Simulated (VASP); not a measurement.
# CaPbSe2 (P4/nmm) in VASP: a series of runs

Runs on CaPbSe2. Level: PBE. Tasks: single point.

All numbers are computed with VASP 6.6.1; they aren't measurements. Logs are shortened: lines on timing, memory, paths and dates and some standing lists are left out, and cuts for length are marked.

### Step 1. The cell of the first run

It takes space group P4/nmm (No. 129, tetragonal). Conventional cell: a = 4.397 Å, b = 4.397 Å, c = 12.048 Å, α = 90.00°, β = 90.00°, γ = 90.00°. Within 4.0 Å of Pb (site symmetry 4mm) lie 6 Se at 3.00 to 3.11 Å. Within 4.0 Å of Se (site symmetry 4mm) lie 1 Ca at 3.00 Å and 5 Pb at 3.11 Å. Se (site symmetry 4mm) has 5 Ca at 2.93 to 3.11 Å and 1 Pb at 3.00 Å within 3.9 Å. Ca (site symmetry 4mm) has 6 Se at 2.93 to 3.11 Å within 3.9 Å.

### Step 2. Single point, PBE

Contents of INCAR:

```
SYSTEM = CaPbSe2
ALGO     = Normal         ! electronic algorithm
EDIFF    = 1E-6           ! SCF threshold, eV
ENCUT    = 400            ! plane-wave cutoff, eV
GGA      = PE             ! functional
GGA_COMPAT= .FALSE.      
ISIF     = 2              ! what is computed and relaxed
ISMEAR   = 0              ! smearing method
LASPH    = .TRUE.         ! aspherical terms in the spheres
LCHARG   = .TRUE.         ! write CHGCAR
LELF     = .TRUE.         ! ELF
LREAL    = .FALSE.        ! projectors in reciprocal space
LVHAR    = .TRUE.       
LWAVE    = .FALSE.        ! write WAVECAR
NBANDS   = 46             ! bands
NELM     = 120            ! most SCF steps
PREC     = Accurate       ! precision mode
SIGMA    = 0.03           ! smearing width, eV
```

Contents of KPOINTS:

```
k-points
0
G
  6 6 2
  0 0 0
```

Contents of POSCAR:

```
CaPbSe2
1.0
    4.3966434749      0.0000000000      0.0000000000
    0.0000000000      4.3966434749      0.0000000000
    0.0000000000      0.0000000000     12.0475360892
Pb Se Ca
2 4 2
Direct
    0.0000000000      0.0000000000      0.0000000000
    0.5000000000      0.5000000000      0.2580524676
    0.5000000000      0.5000000000      0.0000000000
    0.0000000000      1.0000000000      0.2580524676
    0.5000000000      0.5000000000      0.5072735513
    0.0000000000      0.0000000000      0.7507789163
    0.0000000000      1.0000000000      0.5072735513
    0.5000000000      0.5000000000      0.7507789163
```

Potentials or basis: VASP PAW PBE potentials, release 64 (Pb_d, Se, Ca_sv).

Launch:

```console
$ cat potpaw_PBE.64/Pb_d/POTCAR potpaw_PBE.64/Se/POTCAR potpaw_PBE.64/Ca_sv/POTCAR > POTCAR
$ mpirun -np 1 vasp_std > vasp.out
```

OUTCAR:

```text
SYSTEM = CaPbSe2
   EDIFF = 1E-6
   ENCUT = 400
   GGA = PE
   ISIF = 2
   ISMEAR = 0
   LASPH = .TRUE.
   LREAL = .FALSE.
   NELM = 120
   PREC = Accurate

 ion  position               nearest neighbor table
   1  0.000  0.000  0.000-   6 3.00   3 3.11   3 3.11   3 3.11   3 3.11   4 3.11
   2  0.500  0.500  0.258-   5 3.00   4 3.11   4 3.11   4 3.11   4 3.11   3 3.11
   3  0.500  0.500  0.000-   1 3.11   1 3.11   1 3.11   1 3.11   2 3.11
   4  0.000  0.000  0.258-   2 3.11   2 3.11   2 3.11   2 3.11   1 3.11
   5  0.500  0.500  0.507-   8 2.93   2 3.00
   6  0.000  0.000  0.751-   7 2.93   1 3.00
   7  0.000  0.000  0.507-   6 2.93
   8  0.500  0.500  0.751-   5 2.93

  LATTYP: Found a simple tetragonal cell.
 ALAT       =     4.3966434749
 C/A-ratio  =     2.7401667108

  Lattice vectors:

 A1 = (   4.3966434749,   0.0000000000,   0.0000000000)
 A2 = (   0.0000000000,   4.3966434749,   0.0000000000)
 A3 = (   0.0000000000,   0.0000000000,  12.0475360892)

Analysis of symmetry for initial positions (statically):
=====================================================================
 Subroutine PRICEL returns:
 Original cell was already a primitive cell.

 Routine SETGRP: Setting up the symmetry group for a
 simple tetragonal supercell.

 Subroutine GETGRP returns: Found 16 space group operations
 (whereof  8 operations were pure point group operations)
 out of a pool of 16 trial point group operations.

The static configuration has the point symmetry C_4v.
 The point group associated with its full space group is D_4h.

Analysis of symmetry for dynamics (positions and initial velocities):
=====================================================================
 Subroutine PRICEL returns:
 Original cell was already a primitive cell.

 Routine SETGRP: Setting up the symmetry group for a
 simple tetragonal supercell.

 Subroutine GETGRP returns: Found 16 space group operations
 (whereof  8 operations were pure point group operations)
 out of a pool of 16 trial point group operations.

The dynamic configuration has the point symmetry C_4v.
 The point group associated with its full space group is D_4h.

 Subroutine INISYM returns: Found 16 space group operations
 (whereof  8 operations are pure point group operations),
 and found     1 'primitive' translations

----------------------------------------------------------------------------------------

                                     Primitive cell

  volume of cell :     232.8846

  direct lattice vectors                    reciprocal lattice vectors
     4.396643475  0.000000000  0.000000000     0.227446234  0.000000000  0.000000000
     0.000000000  4.396643475  0.000000000     0.000000000  0.227446234  0.000000000
     0.000000000  0.000000000 12.047536089     0.000000000  0.000000000  0.083004524

  length of vectors
     4.396643475  4.396643475 12.047536089     0.227446234  0.227446234  0.083004524

  position of ions in fractional coordinates (direct lattice)
     0.000000000  0.000000000  0.000000000
     0.500000000  0.500000000  0.258052468
     0.500000000  0.500000000  0.000000000
     0.000000000  0.000000000  0.258052468
     0.500000000  0.500000000  0.507273551
     0.000000000  0.000000000  0.750778916
     0.000000000  0.000000000  0.507273551
     0.500000000  0.500000000  0.750778916

  ion indices of the primitive-cell ions
   primitive index   ion index
                 1           1
                 2           2
                 3           3
                 4           4
                 5           5
                 6           6
                 7           7
                 8           8

----------------------------------------------------------------------------------------

 KPOINTS: k-points

Automatic generation of k-mesh.
 Grid dimensions read from file:
 generate k-points for:    6    6    2

 Generating k-lattice:

  Cartesian coordinates                     Fractional coordinates (reciprocal lattice)
     0.037907706  0.000000000  0.000000000     0.166666667  0.000000000  0.000000000
     0.000000000  0.037907706  0.000000000     0.000000000  0.166666667  0.000000000
     0.000000000  0.000000000  0.041502262     0.000000000  0.000000000  0.500000000

  Length of vectors
     0.037907706  0.037907706  0.041502262

  Shift w.r.t. Gamma in fractional coordinates (k-lattice)
     0.000000000  0.000000000  0.000000000

 Subroutine IBZKPT returns following result:
 ===========================================

 Found     20 irreducible k-points:

 Following reciprocal coordinates:
            Coordinates               Weight
  0.000000  0.000000  0.000000      1.000000
  0.166667  0.000000  0.000000      4.000000
  0.333333  0.000000  0.000000      4.000000
  0.500000  0.000000  0.000000      2.000000
  0.166667  0.166667  0.000000      4.000000
  0.333333  0.166667  0.000000      8.000000
[... 12 lines left out ...]
  0.500000  0.333333  0.500000      4.000000
  0.500000  0.500000  0.500000      1.000000
   k-points           NKPTS =     20   k-points in BZ     NKDIM =     20   number of bands    NBANDS=     46
   number of dos      NEDOS =    301   number of ions     NIONS =      8
   total plane-waves  NPLWV =  72000
   dimension x,y,z NGX =    30 NGY =   30 NGZ =   80
   dimension x,y,z NGXF=    60 NGYF=   60 NGZF=  160
   ions per type =               2   4   2
   NGX,Y,Z   is equivalent  to a cutoff of  11.34, 11.34, 11.04 a.u.
   NGXF,Y,Z  is equivalent  to a cutoff of  22.69, 22.69, 22.08 a.u.
 SYSTEM =  CaPbSe2
   PREC   = accura    normal or accurate (medium, high low for compatibility)
   ISTART =      0    job   : 0-new  1-cont  2-samecut
   ICHARG =      2    charge: 1-file 2-atom 10-const
   ISPIN  =      1    spin polarized calculation?
   LNONCOLLINEAR =      F non collinear calculations
   LSORBIT =      F    spin-orbit coupling
   LASPH  =      T    aspherical Exc in radial PAW
   ENCUT  =  400.0 eV  29.40 Ry    5.42 a.u.   7.17  7.17 19.65*2*pi/ulx,y,z
   NELM   =    120;   NELMIN=  2; NELMDL= -5     # of ELM steps
   EDIFF  = 0.1E-05   stopping-criterion for ELM
   LREAL  =      F    real-space projection
   EDIFFG = 0.1E-04   stopping-criterion for IOM
   NSW    =      0    number of steps for IOM
   IBRION =     -1    ionic relax: 0-MD 1-quasi-New 2-CG
   NFREE  =      0    steps in history (QN), initial steepest desc. (CG)
   ISIF   =      2    stress and relaxation
   ISYM   =      2    0-nonsym 1-usesym 2-fastsym
   POTIM  = 0.5000    time-step for ionic-motion
   TEBEG  =    0.0;   TEEND  =   0.0 temperature during run
   PSTRESS=    0.0 pullay stress
   NELECT =      72.0000    total number of electrons
   NUPDOWN=      -1.0000    fix difference up-down
   EMIN   =  10.00;   EMAX   =-10.00  energy-range for DOS
   EFERMI =   0.00;   METHOD = LEGACY
   ISMEAR =     0;   SIGMA  =   0.03  broadening in eV -4-tet -1-fermi 0-gaus
   EFERMI_NEDOS =   21; number of points for ismear=-14 and -15
   IALGO  =     38    algorithm
   IMIX   =      4    mixing-type and parameters
     AMIX     =   0.40;   BMIX     =  1.00
     AMIX_MAG =   1.60;   BMIX_MAG =  1.00
  volume/ion in A,a.u.               =      29.11       196.45
  Fermi-wavevector in a.u.,A,eV,Ry     =   1.106977  2.091884 16.672565  1.225399
  Thomas-Fermi vector in A             =   2.243486
   LORBIT       =      0    0 simple, 1 ext, 2 COOP (PROOUT), +10 PAW based schemes
   GGA     = PE    functional components
   LHFCALC =     F    Hartree Fock is set to
   AEXX    =    0.0000 exact exchange contribution
   IVDW    =     0    specifies the selected vdW correction
   LEPSILON=     F    determine dielectric tensor
   LRPA    =     F    only Hartree local field effects (RPA)
 non-spin polarized calculation
 Gauss-broadening in eV      SIGMA  =   0.03
  energy-cutoff  :      400.00
  volume of cell :      232.88
 maximum number of plane-waves:      4280
 NGX is ok and might be reduce to    30
   NGX = 15   NGY = 15   NGZ = 39

 number of electron      72.0000008 magnetization

 Free energy of the ion-electron system (eV)
  ---------------------------------------------------
  ext. energy  EPLUGINS =         0.00000000
  ---------------------------------------------------
  free energy    TOTEN  =       -35.16542373 eV

  energy without entropy =      -35.16542373  energy(sigma->0) =      -35.16542373

 E-fermi :   3.5164     XC(G=0):  -9.0610

 val. band max:        3.3122887211   @ k =   0.5000   0.0000   0.5000
 cond. band min:       4.6361587665   @ k =   0.5000   0.0000   0.0000
 fundamental gap:      1.3238700453
 Fermi energy:         3.5163770103

 k-point     1 :       0.0000    0.0000    0.0000
  band No.  band energies     occupation
      1     -37.2940      2.00000
      2     -37.2909      2.00000
      3     -18.3044      2.00000
      4     -18.2991      2.00000
      5     -18.2991      2.00000
      6     -18.2858      2.00000
[... 38 lines left out ...]
     45       7.4570      0.00000
     46       7.4616      0.00000

 k-point     2 :       0.1667    0.0000    0.0000
  band No.  band energies     occupation
      1     -37.2935      2.00000
      2     -37.2909      2.00000
      3     -18.3085      2.00000
      4     -18.3080      2.00000
      5     -18.2972      2.00000
      6     -18.2884      2.00000
[... 38 lines left out ...]
     45       7.5405      0.00000
     46       7.6568      0.00000

 k-point     3 :       0.3333    0.0000    0.0000
  band No.  band energies     occupation
      1     -37.2925      2.00000
      2     -37.2910      2.00000
      3     -18.3244      2.00000
      4     -18.3216      2.00000
      5     -18.2927      2.00000
      6     -18.2862      2.00000
[... 38 lines left out ...]
     45       7.3248      0.00000
     46       7.3581      0.00000

 k-point     4 :       0.5000    0.0000    0.0000
  band No.  band energies     occupation
      1     -37.2915      2.00000
      2     -37.2915      2.00000
      3     -18.3307      2.00000
      4     -18.3307      2.00000
      5     -18.2884      2.00000
      6     -18.2884      2.00000
[... 724 lines left out ...]
     45       7.8005      0.00000
     46       7.9207      0.00000

 k-point    19 :       0.5000    0.3333    0.5000
  band No.  band energies     occupation
      1     -37.2908      2.00000
      2     -37.2908      2.00000
      3     -18.3228      2.00000
      4     -18.3228      2.00000
      5     -18.3036      2.00000
      6     -18.3036      2.00000
[... 38 lines left out ...]
     45       8.1709      0.00000
     46       8.2067      0.00000

 k-point    20 :       0.5000    0.5000    0.5000
  band No.  band energies     occupation
      1     -37.2905      2.00000
      2     -37.2905      2.00000
      3     -18.3233      2.00000
      4     -18.3233      2.00000
      5     -18.3044      2.00000
      6     -18.3044      2.00000
[... 38 lines left out ...]
     45       8.1211      0.00000
     46       8.1507      0.00000

------------------------ aborting loop because EDIFF is reached ----------------------------------------

  FORCE on cell =-STRESS in cart. coord.  units (eV):
  Direction    XX          YY          ZZ          XY          YZ          ZX
  --------------------------------------------------------------------------------------
  -------------------------------------------------------------------------------------
  Total       -2.6799749     -2.6799749      1.6209476      0.0000000     -0.0000000      0.0000000
  in kB      -18.4374377    -18.4374377     11.1516423      0.0000000     -0.0000000      0.0000000
  external PRESSURE =      -8.5744110 kB  Pullay stress =       0.0000000 kB

 VOLUME and BASIS-vectors are now :
 -----------------------------------------------------------------------------
  energy-cutoff  :      400.00
  volume of cell :      232.88
      direct lattice vectors                 reciprocal lattice vectors
     4.396643475  0.000000000  0.000000000     0.227446234  0.000000000  0.000000000
     0.000000000  4.396643475  0.000000000     0.000000000  0.227446234  0.000000000
     0.000000000  0.000000000 12.047536089     0.000000000  0.000000000  0.083004524

 POSITION                                       TOTAL-FORCE (eV/Angst)
 -----------------------------------------------------------------------------------
      0.00000      0.00000      0.00000        -0.000000     -0.000000      0.105053
      2.19832      2.19832      3.10890        -0.000000      0.000000     -0.105053
      2.19832      2.19832      0.00000         0.000000      0.000000     -0.252105
      0.00000      0.00000      3.10890        -0.000000     -0.000000      0.252105
      2.19832      2.19832      6.11140         0.000000      0.000000      0.176612
      0.00000      0.00000      9.04504        -0.000000     -0.000000     -0.176612
      0.00000      0.00000      6.11140        -0.000000     -0.000000     -0.164862
      2.19832      2.19832      9.04504        -0.000000      0.000000      0.164862
 -----------------------------------------------------------------------------------
    total drift:                                0.000000      0.000000      0.000041

  FREE ENERGIE OF THE ION-ELECTRON SYSTEM (eV)
  ---------------------------------------------------
  free  energy   TOTEN  =       -35.1654237267 eV

  energy  without entropy=      -35.1654237267  energy(sigma->0) =      -35.16542373
```

Run time: 4.8 min. Hardware: 1 thread of Intel Xeon (Emerald Rapids), shared host; peak memory 0.33 GiB.

What came out:

| Property | Result |
| --- | --- |
| Free energy | -35.1654 eV |
| Pressure | -0.9 GPa |
| Largest force | 0.252 eV/Å |
| Band gap on the k mesh | 1.32 eV (least direct gap 1.37 eV) |

Forces on the atoms (eV/Å):
```
Pb   0.000  0.000  0.105
Pb   0.000  0.000 -0.105
Se   0.000  0.000 -0.252
Se   0.000  0.000  0.252
Se   0.000  0.000  0.177
Se   0.000  0.000 -0.177
Ca   0.000  0.000 -0.165
Ca   0.000  0.000  0.165
```

Stress tensor (GPa, compression positive):
```
-1.84  0.00  0.00
 0.00 -1.84  0.00
 0.00  0.00  1.12
```

Levels at points of the mesh, in eV from the valence-band top:
```
           k point  band 32  band 33  band 34  band 35  band 36  band 37  band 38  band 39  band 40  band 41
(0.00, 0.00, 0.00)    -1.28    -1.28    -0.96    -0.73    -0.73     1.95     2.77     2.88     3.67     3.68
(0.50, 0.00, 0.00)    -1.26    -0.95    -0.95    -0.05    -0.05     1.32     1.32     2.38     2.38     3.22
(0.50, 0.50, 0.00)    -2.15    -1.59    -1.59    -1.28    -1.28     2.39     2.39     3.96     3.96     4.20
(0.00, 0.00, 0.50)    -1.19    -1.19    -0.79    -0.79    -0.38     1.95     2.42     2.75     3.31     3.36
(0.50, 0.00, 0.50)    -1.27    -0.95    -0.95     0.00     0.00     1.38     1.38     2.36     2.36     2.78
(0.50, 0.50, 0.50)    -2.38    -1.70    -1.70    -0.81    -0.81     2.59     2.59     3.20     3.20     3.94
```

Caveat: spin-orbit coupling is left out, which moves the levels of the heavy elements. A k mesh can miss the band edges.

### Step 3. Single point, PBE

This run uses another cell than the first one, of 29.36 Å³/atom.

Contents of INCAR:

```
PREC     = Accurate       # precision mode
ENCUT    = 400            # plane-wave cutoff, eV
EDIFF    = 1E-6           # SCF threshold, eV
ISMEAR   = 0              # smearing method
SIGMA    = 0.03           # smearing width, eV
LREAL    = F              # projectors in reciprocal space
LASPH    = T              # aspherical terms in the spheres
NELM     = 120            # most SCF steps
ALGO     = Normal         # electronic algorithm
ISIF     = 2              # what is computed and relaxed
LWAVE    = F              # write WAVECAR
LCHARG   = T              # write CHGCAR
GGA      = PE             # functional
LELF     = T              # ELF
LVHAR    = T            
NBANDS   = 46             # bands
GGA_COMPAT= F
```

Contents of KPOINTS:

```
Automatic mesh
0
Gamma
  6 6 2
```

Contents of POSCAR:

```
CaPbSe2
1.0
    4.3966434749      0.0000000000      0.0000000000
    0.0000000000      4.3966434749      0.0000000000
    0.0000000000      0.0000000000     12.1496717912
Pb Se Ca
2 4 2
Direct
    0.0000000000      0.0000000000     -0.0004336216
    0.5000000000      0.5000000000      0.2584860892
    0.5000000000      0.5000000000     -0.0045776203
    0.0000000000      1.0000000000      0.2626300879
    0.5000000000      0.5000000000      0.5089003284
    0.0000000000      0.0000000000      0.7491521392
    0.0000000000      1.0000000000      0.5058290537
    0.5000000000      0.5000000000      0.7522234139
```

Potentials or basis: VASP PAW PBE potentials, release 64 (Pb_d, Se, Ca_sv).

Launch:

```console
$ cat potpaw_PBE.64/Pb_d/POTCAR potpaw_PBE.64/Se/POTCAR potpaw_PBE.64/Ca_sv/POTCAR > POTCAR
$ mpirun -np 1 vasp_std > vasp.out
```

It took 3.7 min on 1 thread of Intel Xeon (Emerald Rapids), shared host; peak memory 0.33 GiB.

The run converged. Its results:

| Property | Result |
| --- | --- |
| Free energy | -35.1919 eV |
| Pressure | -1.3 GPa |
| Largest force | 0.009 eV/Å |
| Band gap on the k mesh | 1.32 eV (least direct gap 1.35 eV) |

Forces in eV/Å, atoms in the order of the input:
```
Pb   0.000  0.000  0.003
Pb   0.000  0.000 -0.003
Se   0.000  0.000  0.009
Se   0.000  0.000 -0.009
Se   0.000  0.000 -0.007
Se   0.000  0.000  0.007
Ca   0.000  0.000 -0.004
Ca   0.000  0.000  0.004
```

Stress tensor (GPa, compression positive):
```
-1.94  0.00  0.00
 0.00 -1.94  0.00
 0.00  0.00  0.06
```

Levels at points of the mesh, in eV from the valence-band top:
```
           k point  band 34  band 35  band 36  band 37  band 38  band 39
(0.00, 0.00, 0.00)    -0.86    -0.61    -0.61     2.09     2.86     3.02
(0.50, 0.00, 0.00)    -0.92    -0.03    -0.03     1.32     1.32     2.39
(0.50, 0.50, 0.00)    -1.47    -1.28    -1.28     2.52     2.52     3.79
(0.00, 0.00, 0.50)    -0.65    -0.65    -0.31     2.09     2.52     2.85
(0.50, 0.00, 0.50)    -0.91     0.00     0.00     1.38     1.38     2.37
(0.50, 0.50, 0.50)    -1.56    -0.81    -0.81     2.74     2.74     3.12
```

Caveat: spin-orbit coupling is left out, which moves the levels of the heavy elements. A k mesh can miss the band edges.
